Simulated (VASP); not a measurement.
# AlN in VASP: single point with PBE+D3(BJ)

Aim: the single point of AlN with PBE+D3(BJ).

Program: VASP 6.6.1. These are calculated values, not measurements. Logs are shortened: lines on timing, memory, paths and dates and some standing lists are left out, and cuts for length are marked.

## (1) The cell of the first run

The cell holds a slab with vacuum, 4 atoms: a = 3.121 Å, b = 3.121 Å, c = 17.500 Å, α = 90.00°, β = 90.00°, γ = 120.00°.

## (2) Single point, PBE+D3(BJ) (layers slid over each other)

Input file INCAR:

```
PREC = Accurate
ENCUT = 520
EDIFF = 1E-6
ISMEAR = 0
SIGMA = 0.05
LREAL = F
LASPH = T
NELM = 120
ALGO = Normal
ISIF = 2
LWAVE = F
LCHARG = F
LDIPOL = T
IDIPOL = 3
DIPOL = 0.5 0.5 0.374
GGA = PE
IVDW = 12
NBANDS = 16
GGA_COMPAT = F
NELMDL = -8
```

Input file KPOINTS:

```
Automatic mesh
0
Gamma
  9 9 1
```

Input file POSCAR:

```
AlN
1.0
    3.1214342925      0.0000000000      0.0000000000
   -1.5607171463      2.7032413935      0.0000000000
    0.0000000000      0.0000000000     17.5000000000
Al N
2 2
Direct
    0.3333333333      0.6666666667      0.2571428571
    0.5000000000      1.3333333333      0.4914285714
    0.6666666667      0.3333333333      0.2571428571
    0.8333333333      1.0000000000      0.4914285714
```

Potentials or basis: VASP PAW PBE potentials, release 64 (Al, N).

Started as:

```
cat potpaw_PBE.64/Al/POTCAR potpaw_PBE.64/N/POTCAR > POTCAR
mpirun -np 1 vasp_std > vasp.out
```

OUTCAR:

```text
PREC = Accurate
   ENCUT = 520
   EDIFF = 1E-6
   ISMEAR = 0
   LREAL = F
   LASPH = T
   NELM = 120
   ISIF = 2
   GGA = PE
   IVDW = 12
   NELMDL = -8
 IVDW          = 12

 ion  position               nearest neighbor table
   1  0.333  0.667  0.257-   3 1.80   3 1.80   3 1.80
   2  0.500  0.333  0.491-   4 1.80   4 1.80   4 1.80
   3  0.667  0.333  0.257-   1 1.80   1 1.80   1 1.80
   4  0.833  0.000  0.491-   2 1.80   2 1.80   2 1.80

  LATTYP: Found a hexagonal cell.
 ALAT       =     3.1214342925
 C/A-ratio  =     5.6063970470

  Lattice vectors:

 A1 = (   3.1214342925,   0.0000000000,   0.0000000000)
 A2 = (  -1.5607171463,   2.7032413935,   0.0000000000)
 A3 = (   0.0000000000,   0.0000000000,  17.5000000000)

Analysis of symmetry for initial positions (statically):
=====================================================================
 Subroutine PRICEL returns:
 Original cell was already a primitive cell.

 Routine SETGRP: Setting up the symmetry group for a
 hexagonal supercell.

 Subroutine GETGRP returns: Found  1 space group operations
 (whereof  1 operations were pure point group operations)
 out of a pool of 24 trial point group operations.

The static configuration has the point symmetry C_1 .

Analysis of symmetry for dynamics (positions and initial velocities):
=====================================================================
 Subroutine PRICEL returns:
 Original cell was already a primitive cell.

 Routine SETGRP: Setting up the symmetry group for a
 hexagonal supercell.

 Subroutine GETGRP returns: Found  1 space group operations
 (whereof  1 operations were pure point group operations)
 out of a pool of 24 trial point group operations.

The dynamic configuration has the point symmetry C_1 .

 Subroutine INISYM returns: Found  1 space group operations
 (whereof  1 operations are pure point group operations),
 and found     1 'primitive' translations

----------------------------------------------------------------------------------------

                                     Primitive cell

  volume of cell :     147.6648

  direct lattice vectors                    reciprocal lattice vectors
     3.121434293  0.000000000  0.000000000     0.320365546  0.184963134  0.000000000
    -1.560717146  2.703241393  0.000000000     0.000000000  0.369926268  0.000000000
     0.000000000  0.000000000 17.500000000     0.000000000  0.000000000  0.057142857

  length of vectors
[... 95 lines left out ...]
   TEBEG  =    0.0;   TEEND  =   0.0 temperature during run
   PSTRESS=    0.0 pullay stress
   NELECT =      16.0000    total number of electrons
   NUPDOWN=      -1.0000    fix difference up-down
   EMIN   =  10.00;   EMAX   =-10.00  energy-range for DOS
   EFERMI =   0.00;   METHOD = LEGACY
   ISMEAR =     0;   SIGMA  =   0.05  broadening in eV -4-tet -1-fermi 0-gaus
   EFERMI_NEDOS =   21; number of points for ismear=-14 and -15
   IALGO  =     38    algorithm
   IMIX   =      4    mixing-type and parameters
     AMIX     =   0.40;   BMIX     =  1.00
     AMIX_MAG =   1.60;   BMIX_MAG =  1.00
  volume/ion in A,a.u.               =      36.92       249.12
  Fermi-wavevector in a.u.,A,eV,Ry     =   0.780469  1.474873  8.287748  0.609132
  Thomas-Fermi vector in A             =   1.883787
   LORBIT       =      0    0 simple, 1 ext, 2 COOP (PROOUT), +10 PAW based schemes
   GGA     = PE    functional components
   LHFCALC =     F    Hartree Fock is set to
   AEXX    =    0.0000 exact exchange contribution
   IVDW    =    12    specifies the selected vdW correction
   LEPSILON=     F    determine dielectric tensor
   LRPA    =     F    only Hartree local field effects (RPA)
 non-spin polarized calculation
 Gauss-broadening in eV      SIGMA  =   0.05
  energy-cutoff  :      520.00
  volume of cell :      147.66
 maximum number of plane-waves:      4006
   NGX = 11   NGY = 11   NGZ = 65

 dipolmoment           0.000000      0.000000     -0.000029 electrons x Angstroem

 number of electron      15.9999998 magnetization

 dipolmoment           0.000000      0.000000      0.002285 electrons x Angstroem

 Free energy of the ion-electron system (eV)
  ---------------------------------------------------
  ext. energy  EPLUGINS =         0.00000000
  ---------------------------------------------------
  free energy    TOTEN  =       -27.76126391 eV

  energy without entropy =      -27.76126391  energy(sigma->0) =      -27.76126391

 E-fermi :  -1.8372     XC(G=0):  -4.3081

 val. band max:       -2.0602439865   @ k =   0.3333   0.3333   0.0000
 cond. band min:       0.4350648756   @ k =   0.0000   0.0000   0.0000
 fundamental gap:      2.4953088621
 Fermi energy:        -1.8371767622

 k-point     1 :       0.0000    0.0000    0.0000
  band No.  band energies     occupation
      1     -15.8304      2.00000
      2     -15.7666      2.00000
      3      -4.7218      2.00000
      4      -4.0337      2.00000
      5      -2.8340      2.00000
      6      -2.8332      2.00000
[... 433 lines left out ...]
      3      -6.4598      2.00000
      4      -6.3984      2.00000
      5      -3.9029      2.00000
      6      -3.8534      2.00000
[... 8 lines left out ...]
     15       6.7427      0.00000
     16       7.4986      0.00000

 [... further k-points ...]

------------------------ aborting loop because EDIFF is reached ----------------------------------------

 vacuum level on the upper side and lower side of the slab       (xc-potential included)        -0.130        -0.169

 Edisp (eV)   -0.48524

 E8    (eV) :    -0.1937

  FORCE on cell =-STRESS in cart. coord.  units (eV):
  Direction    XX          YY          ZZ          XY          YZ          ZX
  --------------------------------------------------------------------------------------
  -------------------------------------------------------------------------------------
  Total      -0.11156    -0.09317    -0.50799    -0.04791    -0.03745     0.06437
  in kB      -1.21041    -1.01092    -5.51172    -0.51985    -0.40635     0.69847
  external pressure =       -2.58 kB  Pullay stress =        0.00 kB

 VOLUME and BASIS-vectors are now :
 -----------------------------------------------------------------------------
  energy-cutoff  :      520.00
  volume of cell :      147.66
      direct lattice vectors                 reciprocal lattice vectors
     3.121434293  0.000000000  0.000000000     0.320365546  0.184963134  0.000000000
    -1.560717146  2.703241393  0.000000000     0.000000000  0.369926268  0.000000000
     0.000000000  0.000000000 17.500000000     0.000000000  0.000000000  0.057142857

 POSITION                                       TOTAL-FORCE (eV/Angst)
 -----------------------------------------------------------------------------------
     -0.00000      1.80216      4.50000         0.004238      0.004819      0.116221
      1.04048      0.90108      8.60000         0.014587     -0.001176     -0.123680
      1.56072      0.90108      4.50000        -0.019985      0.004296     -0.000148
      2.60120      0.00000      8.60000         0.001159     -0.007939      0.007607
 -----------------------------------------------------------------------------------
    total drift:                                0.000074      0.000021     -0.000015

  FREE ENERGIE OF THE ION-ELECTRON SYSTEM (eV)
  ---------------------------------------------------
  free  energy   TOTEN  =       -28.2465076681 eV

  energy  without entropy=      -28.2465076681  energy(sigma->0) =      -28.24650767

 vacuum level on the upper side and lower side of the slab         3.101         3.061
```

Wall time 2.6 min (1 thread of Intel Xeon 8481C, shared host); peak memory 0.31 GiB.

Results:

- Free energy: -28.2465 eV
- Largest force: 0.125 eV/Å
- Band gap on the k mesh: 2.50 eV (least direct gap 3.22 eV)
- Dispersion energy per atom: -0.121 eV

Forces on the atoms (eV/Å):
```
Al   0.004  0.005  0.116
Al   0.015 -0.001 -0.124
N   -0.020  0.004  0.000
N    0.001 -0.008  0.008
```

Caveat: the cell differs from its parent crystal (layers slid over each other).
